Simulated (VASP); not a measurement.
# KBr (F-43m) in VASP: further runs

KBr is run at these levels: PBE, r2SCAN, HSE06; tasks: single point.

Everything below comes from runs of VASP 6.6.1. Logs are shortened: lines on timing, memory, paths and dates and some standing lists are left out, and cuts for length are marked.

## (1) The cell of the first run

Symmetry: F-43m, No. 216, cubic system. The conventional cell has a = 7.377 Å, b = 7.377 Å, c = 7.377 Å, α = 90.00°, β = 90.00°, γ = 90.00°. K (site symmetry -43m) has 4 Br at 3.19 Å within 4.2 Å. Within 4.2 Å of Br (site symmetry -43m) lie 4 K at 3.19 Å.

## (2) Single point, PBE

INCAR reads:

```
PREC = Accurate
ENCUT = 500
EDIFF = 1E-6
ISMEAR = 0
SIGMA = 0.01
LREAL = F
LASPH = T
NELM = 120
ALGO = Normal
ISIF = 2
LWAVE = F
LCHARG = T
GGA = PE
LELF = T
LVHAR = T
NBANDS = 15
GGA_COMPAT = F
```

KPOINTS reads:

```
Automatic mesh
0
Gamma
  6 6 6
```

POSCAR reads:

```
KBr
1.0
    0.0000000000      3.6882992926      3.6882992926
    3.6882992926      0.0000000000      3.6882992926
    3.6882992926      3.6882992926      0.0000000000
K Br
1 1
Direct
    0.0000000000      0.0000000000      0.0000000000
    0.2500000000      0.2500000000      0.2500000000
```

Potentials or basis: VASP PAW PBE potentials, release 64 (K_sv, Br).

On the command line:

```bash
cat potpaw_PBE.64/K_sv/POTCAR potpaw_PBE.64/Br/POTCAR > POTCAR
mpirun -np 1 vasp_std > vasp.out
```

OUTCAR:

```text
PREC = Accurate
   ENCUT = 500
   EDIFF = 1E-6
   ISMEAR = 0
   LREAL = F
   LASPH = T
   NELM = 120
   ISIF = 2
   GGA = PE

 ion  position               nearest neighbor table
   1  0.000  0.000  0.000-   2 3.19   2 3.19   2 3.19   2 3.19
   2  0.250  0.250  0.250-   1 3.19   1 3.19   1 3.19   1 3.19

  LATTYP: Found a face centered cubic cell.
 ALAT       =     7.3765985852

  Lattice vectors:

 A1 = (   0.0000000000,   3.6882992926,   3.6882992926)
 A2 = (   3.6882992926,   0.0000000000,   3.6882992926)
 A3 = (   3.6882992926,   3.6882992926,   0.0000000000)

Analysis of symmetry for initial positions (statically):
=====================================================================
 Subroutine PRICEL returns:
 Original cell was already a primitive cell.

 Routine SETGRP: Setting up the symmetry group for a
 face centered cubic supercell.

 Subroutine GETGRP returns: Found 24 space group operations
 (whereof 24 operations were pure point group operations)
 out of a pool of 48 trial point group operations.

The static configuration has the point symmetry T_d .

Analysis of symmetry for dynamics (positions and initial velocities):
=====================================================================
 Subroutine PRICEL returns:
 Original cell was already a primitive cell.

 Routine SETGRP: Setting up the symmetry group for a
 face centered cubic supercell.

 Subroutine GETGRP returns: Found 24 space group operations
 (whereof 24 operations were pure point group operations)
 out of a pool of 48 trial point group operations.

The dynamic configuration has the point symmetry T_d .

 Subroutine INISYM returns: Found 24 space group operations
 (whereof 24 operations are pure point group operations),
 and found     1 'primitive' translations

----------------------------------------------------------------------------------------

                                     Primitive cell

  volume of cell :     100.3479

  direct lattice vectors                    reciprocal lattice vectors
     0.000000000  3.688299293  3.688299293    -0.135563836  0.135563836  0.135563836
     3.688299293  0.000000000  3.688299293     0.135563836 -0.135563836  0.135563836
     3.688299293  3.688299293  0.000000000     0.135563836  0.135563836 -0.135563836

  length of vectors
     5.216042882  5.216042882  5.216042882     0.234803451  0.234803451  0.234803451

  position of ions in fractional coordinates (direct lattice)
     0.000000000  0.000000000  0.000000000
     0.250000000  0.250000000  0.250000000

  ion indices of the primitive-cell ions
   primitive index   ion index
                 1           1
                 2           2

----------------------------------------------------------------------------------------

 KPOINTS: Automatic mesh

Automatic generation of k-mesh.
 Grid dimensions read from file:
 generate k-points for:    6    6    6

 Generating k-lattice:

  Cartesian coordinates                     Fractional coordinates (reciprocal lattice)
    -0.022593973  0.022593973  0.022593973     0.166666667  0.000000000  0.000000000
     0.022593973 -0.022593973  0.022593973     0.000000000  0.166666667  0.000000000
     0.022593973  0.022593973 -0.022593973     0.000000000  0.000000000  0.166666667

  Length of vectors
     0.039133909  0.039133909  0.039133909

  Shift w.r.t. Gamma in fractional coordinates (k-lattice)
     0.000000000  0.000000000  0.000000000

 Subroutine IBZKPT returns following result:
 ===========================================

 Found     16 irreducible k-points:

 Following reciprocal coordinates:
            Coordinates               Weight
  0.000000  0.000000  0.000000      1.000000
  0.166667  0.000000  0.000000      8.000000
  0.333333  0.000000  0.000000      8.000000
  0.500000  0.000000  0.000000      4.000000
  0.166667  0.166667  0.000000      6.000000
  0.333333  0.166667  0.000000     24.000000
[... 8 lines left out ...]
 -0.333333  0.333333  0.166667     24.000000
 -0.333333  0.500000  0.166667     12.000000
   k-points           NKPTS =     16   k-points in BZ     NKDIM =     16   number of bands    NBANDS=     15
   number of dos      NEDOS =    301   number of ions     NIONS =      2
   total plane-waves  NPLWV =  64000
   dimension x,y,z NGX =    40 NGY =   40 NGZ =   40
   dimension x,y,z NGXF=    80 NGYF=   80 NGZF=   80
   ions per type =               1   1
   NGX,Y,Z   is equivalent  to a cutoff of  12.75, 12.75, 12.75 a.u.
   NGXF,Y,Z  is equivalent  to a cutoff of  25.50, 25.50, 25.50 a.u.
 SYSTEM =  unknown system
   PREC   = accura    normal or accurate (medium, high low for compatibility)
   ISTART =      0    job   : 0-new  1-cont  2-samecut
   ICHARG =      2    charge: 1-file 2-atom 10-const
   ISPIN  =      1    spin polarized calculation?
   LNONCOLLINEAR =      F non collinear calculations
   LSORBIT =      F    spin-orbit coupling
   LASPH  =      T    aspherical Exc in radial PAW
   ENCUT  =  500.0 eV  36.75 Ry    6.06 a.u.   9.51  9.51  9.51*2*pi/ulx,y,z
   NELM   =    120;   NELMIN=  2; NELMDL= -5     # of ELM steps
   EDIFF  = 0.1E-05   stopping-criterion for ELM
   LREAL  =      F    real-space projection
   EDIFFG = 0.1E-04   stopping-criterion for IOM
   NSW    =      0    number of steps for IOM
   IBRION =     -1    ionic relax: 0-MD 1-quasi-New 2-CG
   NFREE  =      0    steps in history (QN), initial steepest desc. (CG)
   ISIF   =      2    stress and relaxation
   ISYM   =      2    0-nonsym 1-usesym 2-fastsym
   POTIM  = 0.5000    time-step for ionic-motion
   TEBEG  =    0.0;   TEEND  =   0.0 temperature during run
   PSTRESS=    0.0 pullay stress
   NELECT =      16.0000    total number of electrons
   NUPDOWN=      -1.0000    fix difference up-down
   EMIN   =  10.00;   EMAX   =-10.00  energy-range for DOS
   EFERMI =   0.00;   METHOD = LEGACY
   ISMEAR =     0;   SIGMA  =   0.01  broadening in eV -4-tet -1-fermi 0-gaus
   EFERMI_NEDOS =   21; number of points for ismear=-14 and -15
   IALGO  =     38    algorithm
   IMIX   =      4    mixing-type and parameters
     AMIX     =   0.40;   BMIX     =  1.00
     AMIX_MAG =   1.60;   BMIX_MAG =  1.00
  volume/ion in A,a.u.               =      50.17       338.59
  Fermi-wavevector in a.u.,A,eV,Ry     =   0.887725  1.677558 10.722159  0.788056
  Thomas-Fermi vector in A             =   2.009061
   LORBIT       =      0    0 simple, 1 ext, 2 COOP (PROOUT), +10 PAW based schemes
   GGA     = PE    functional components
   LHFCALC =     F    Hartree Fock is set to
   AEXX    =    0.0000 exact exchange contribution
   IVDW    =     0    specifies the selected vdW correction
   LEPSILON=     F    determine dielectric tensor
   LRPA    =     F    only Hartree local field effects (RPA)
 non-spin polarized calculation
 Gauss-broadening in eV      SIGMA  =   0.01
  energy-cutoff  :      500.00
  volume of cell :      100.35
 maximum number of plane-waves:      2637
 NGX is ok and might be reduce to    40
   NGX = 19   NGY = 19   NGZ = 19

 number of electron      15.9999997 magnetization

 Free energy of the ion-electron system (eV)
  ---------------------------------------------------
  ext. energy  EPLUGINS =         0.00000000
  ---------------------------------------------------
  free energy    TOTEN  =        -6.03475988 eV

  energy without entropy =       -6.03475988  energy(sigma->0) =       -6.03475988

 E-fermi :  -3.0398     XC(G=0):  -5.9443

 val. band max:       -3.1319166496   @ k =  -0.3333   0.1667   0.0000
 cond. band min:       1.1491382600   @ k =   0.0000   0.0000   0.0000
 fundamental gap:      4.2810549096
 Fermi energy:        -3.0397665332

 k-point     1 :       0.0000    0.0000    0.0000
  band No.  band energies     occupation
      1     -30.9185      2.00000
      2     -15.0064      2.00000
      3     -14.4159      2.00000
      4     -14.4159      2.00000
      5     -14.4159      2.00000
      6      -3.1471      2.00000
      7      -3.1471      2.00000
      8      -3.1471      2.00000
      9       1.1491      0.00000
     10       5.4848      0.00000
     11       5.4848      0.00000
     12       6.4739      0.00000
     13       6.4739      0.00000
     14       6.4739      0.00000
     15       7.1898      0.00000

 k-point     2 :       0.1667    0.0000    0.0000
  band No.  band energies     occupation
      1     -30.9182      2.00000
      2     -15.0670      2.00000
      3     -14.4175      2.00000
      4     -14.4175      2.00000
      5     -14.3490      2.00000
      6      -3.2634      2.00000
      7      -3.1433      2.00000
      8      -3.1433      2.00000
      9       1.5786      0.00000
     10       5.2352      0.00000
     11       5.2352      0.00000
     12       6.1044      0.00000
     13       6.4788      0.00000
     14       6.9287      0.00000
     15       6.9288      0.00000

 k-point     3 :       0.3333    0.0000    0.0000
  band No.  band energies     occupation
      1     -30.9175      2.00000
      2     -15.1620      2.00000
      3     -14.4207      2.00000
      4     -14.4207      2.00000
      5     -14.2418      2.00000
      6      -3.4494      2.00000
      7      -3.1363      2.00000
      8      -3.1363      2.00000
      9       2.5424      0.00000
     10       4.8129      0.00000
     11       5.0730      0.00000
     12       5.0730      0.00000
     13       6.4746      0.00000
     14       6.6708      0.00000
     15       6.6708      0.00000
[... 199 lines left out ...]
 k-point    15 :      -0.3333    0.3333    0.1667
  band No.  band energies     occupation
      1     -30.9167      2.00000
      2     -15.2344      2.00000
      3     -14.4370      2.00000
      4     -14.4280      2.00000
      5     -14.1402      2.00000
      6      -3.4186      2.00000
      7      -3.3008      2.00000
      8      -3.1458      2.00000
      9       3.3291      0.00000
     10       4.0237      0.00000
     11       4.9993      0.00000
     12       5.5887      0.00000
     13       6.4417      0.00000
     14       6.8078      0.00000
     15       7.1540      0.00000

 k-point    16 :      -0.3333    0.5000    0.1667
  band No.  band energies     occupation
      1     -30.9166      2.00000
      2     -15.2456      2.00000
      3     -14.4360      2.00000
      4     -14.4314      2.00000
      5     -14.1254      2.00000
      6      -3.4700      2.00000
      7      -3.2551      2.00000
      8      -3.1555      2.00000
      9       3.1250      0.00000
     10       4.0585      0.00000
     11       5.7157      0.00000
     12       5.8087      0.00000
     13       6.1875      0.00000
     14       6.4970      0.00000
     15       7.0930      0.00000

------------------------ aborting loop because EDIFF is reached ----------------------------------------

  FORCE on cell =-STRESS in cart. coord.  units (eV):
  Direction    XX          YY          ZZ          XY          YZ          ZX
  --------------------------------------------------------------------------------------
  -------------------------------------------------------------------------------------
  Total        0.1718152      0.1718152      0.1718152      0.0000000      0.0000000      0.0000000
  in kB        2.7432396      2.7432396      2.7432396      0.0000000      0.0000000      0.0000000
  external PRESSURE =       2.7432396 kB  Pullay stress =       0.0000000 kB

 VOLUME and BASIS-vectors are now :
 -----------------------------------------------------------------------------
  energy-cutoff  :      500.00
  volume of cell :      100.35
      direct lattice vectors                 reciprocal lattice vectors
     0.000000000  3.688299293  3.688299293    -0.135563836  0.135563836  0.135563836
     3.688299293  0.000000000  3.688299293     0.135563836 -0.135563836  0.135563836
     3.688299293  3.688299293  0.000000000     0.135563836  0.135563836 -0.135563836

 POSITION                                       TOTAL-FORCE (eV/Angst)
 -----------------------------------------------------------------------------------
      0.00000      0.00000      0.00000         0.000000      0.000000      0.000000
      1.84415      1.84415      1.84415        -0.000000     -0.000000     -0.000000
 -----------------------------------------------------------------------------------
    total drift:                               -0.000000     -0.000000     -0.000000

  FREE ENERGIE OF THE ION-ELECTRON SYSTEM (eV)
  ---------------------------------------------------
  free  energy   TOTEN  =        -6.0347598816 eV

  energy  without entropy=       -6.0347598816  energy(sigma->0) =       -6.03475988
```

Run time: 23 s. Hardware: 1 thread of Intel Xeon Platinum 8375C at 2.90GHz (Ice Lake), shared host; peak memory 0.24 GiB.

Results:

- Free energy: -6.0348 eV
- Pressure: 0.3 GPa
- Band gap on the k mesh: 4.28 eV (least direct gap 4.30 eV)

Caveat: the structure was generated, so it needn't be the stable form of KBr.

## (3) Single point, r2SCAN

POSCAR is that of step 2.

INCAR.step1 reads:

```
PREC     = Accurate       # precision mode
ENCUT    = 550            # plane-wave cutoff, eV
ISMEAR   = 0              # smearing method
SIGMA    = 0.01           # smearing width, eV
LREAL    = F              # projectors in reciprocal space
LASPH    = T              # aspherical terms in the spheres
NELM     = 120            # most SCF steps
NBANDS   = 15             # bands
GGA      = PE             # functional
ALGO     = Normal         # electronic algorithm
EDIFF    = 1E-5           # SCF threshold, eV
LWAVE    = T              # write WAVECAR
LCHARG   = F              # write CHGCAR
GGA_COMPAT= F
```

INCAR.step2 reads:

```
PREC     = Accurate       # precision mode
ENCUT    = 550            # plane-wave cutoff, eV
EDIFF    = 1E-6           # SCF threshold, eV
ISMEAR   = 0              # smearing method
SIGMA    = 0.01           # smearing width, eV
LREAL    = F              # projectors in reciprocal space
LASPH    = T              # aspherical terms in the spheres
NELM     = 120            # most SCF steps
ALGO     = Normal         # electronic algorithm
ISIF     = 2              # what is computed and relaxed
LWAVE    = F              # write WAVECAR
LCHARG   = F              # write CHGCAR
METAGGA  = R2SCAN         # meta-GGA
LMIXTAU  = T            
NBANDS   = 15             # bands
ISTART   = 1            
GGA_COMPAT= F
```

KPOINTS reads:

```
regular mesh
0
Gamma
  4 4 4
```

Potentials or basis: VASP PAW PBE potentials, release 64 (K_sv, Br).

On the command line:

```bash
cat potpaw_PBE.64/K_sv/POTCAR potpaw_PBE.64/Br/POTCAR > POTCAR
cp INCAR.step1 INCAR
mpirun -np 1 vasp_std > vasp.out
cp INCAR.step2 INCAR
mpirun -np 1 vasp_std > vasp.out
```

It took 53 s on 1 thread of Intel Xeon Platinum 8375C at 2.90GHz (Ice Lake), shared host; peak memory 0.26 GiB.

It converged, with:

| Item | Value |
| --- | --- |
| Free energy | -22.9678 eV |
| Pressure | 0.0 GPa |
| Band gap on the k mesh | 4.84 eV (least direct gap 4.86 eV) |

Levels at points of the mesh, in eV from the valence-band top:
```tsv
k point	band 4	band 5	band 6	band 7	band 8	band 9	band 10	band 11	band 12	band 13
(0.00, 0.00, 0.00)	-11.64	-11.64	-0.01	-0.01	-0.01	4.84	9.36	9.36	10.34	10.34
(0.50, 0.00, 0.00)	-11.65	-11.42	-0.38	0.00	0.00	7.18	7.49	8.89	8.89	10.40
(0.50, 0.50, 0.00)	-11.65	-11.36	-0.42	-0.02	-0.02	6.52	7.77	9.88	10.25	10.25
```

Caveat: the structure was generated, so it needn't be the stable form of KBr; the PAW data sets were made with another functional, which shifts forces and pressure a little.

## (4) Single point, HSE06

POSCAR is that of step 3.

INCAR.step1 reads:

```
SYSTEM = KBr
  PREC = Accurate
  ENCUT = 400
  EDIFF = 1E-5
  ISMEAR = 0
  SIGMA = 0.01
  LREAL = .False.
  LASPH = .True.
  NELM = 120
  ALGO = Normal
  ISIF = 2
  LWAVE = .True.
  LCHARG = .False.
  NBANDS = 15
  GGA = PE
  GGA_COMPAT = .False.
```

INCAR.step2 reads:

```
SYSTEM = KBr
  PREC = Accurate
  ENCUT = 400
  EDIFF = 1E-6
  ISMEAR = 0
  SIGMA = 0.01
  LREAL = .False.
  LASPH = .True.
  NELM = 120
  ALGO = Normal
  ISIF = 2
  LWAVE = .False.
  LCHARG = .False.
  GGA = PE
  LHFCALC = .True.
  HFSCREEN = 0.2079
  PRECFOCK = Normal
  NBANDS = 15
  ISTART = 1
  GGA_COMPAT = .False.
```

KPOINTS reads:

```
regular mesh
0
Gamma
  4 4 4
  0 0 0
```

On the command line:

```bash
cat potpaw_PBE.64/K_sv/POTCAR potpaw_PBE.64/Br/POTCAR > POTCAR
cp INCAR.step1 INCAR
mpirun -np 1 vasp_std > vasp.out
cp INCAR.step2 INCAR
mpirun -np 1 vasp_std > vasp.out
```

Run time: 6.3 min. Hardware: 1 thread of Intel Xeon Platinum 8375C at 2.90GHz (Ice Lake), shared host; peak memory 0.31 GiB.

It converged, with:

| Item | Value |
| --- | --- |
| Free energy | -6.9713 eV |
| Pressure | 0.2 GPa |
| Band gap on the k mesh | 5.39 eV (least direct gap 5.40 eV) |

Levels at points of the mesh, in eV from the valence-band top:
| k point | band 6 | band 7 | band 8 | band 9 | band 10 | band 11 |
| --- | --- | --- | --- | --- | --- | --- |
| (0.00, 0.00, 0.00) | -0.01 | -0.01 | -0.01 | 5.39 | 10.07 | 10.07 |
| (0.50, 0.00, 0.00) | -0.40 | 0.00 | 0.00 | 7.69 | 8.15 | 9.52 |
| (0.50, 0.50, 0.00) | -0.44 | -0.02 | -0.02 | 7.19 | 8.38 | 10.27 |

Caveat: the structure was generated, so it needn't be the stable form of KBr; the PAW data sets were made with another functional, which shifts forces and pressure a little. A k mesh can miss the band edges.

## (5) Overview

| level | k mesh | cutoff (eV) | grid for exact exchange (PRECFOCK) | share of exact exchange | screening parameter | gap on the mesh (eV) | pressure (GPa) |
| --- | --- | --- | --- | --- | --- | --- | --- |
| PBE | 6 × 6 × 6 | 500 | - | - | - | 4.28 | 0.3 |
| r2SCAN | 4 × 4 × 4 | 550 | - | - | - | 4.84 | 0.0 |
| HSE06 | 4 × 4 × 4 | 400 | Normal | 0.25 | 0.2079 1/Å | 5.39 | 0.2 |

Alike in all rows: task single point; potentials or basis VASP PAW PBE potentials, release 64 (K_sv, Br); no spin polarisation; cell as given; smearing gaussian 0.01 eV.

On the cell as given the gap runs from 4.28 eV (PBE) to 5.39 eV (HSE06); the meshes differ, which moves gaps too.

Caveats: the structure was generated, so it needn't be the stable form of KBr; the PAW data sets were made with another functional, which shifts forces and pressure a little (at least some runs).

Absolute energies hang on the potentials; compare differences alone.
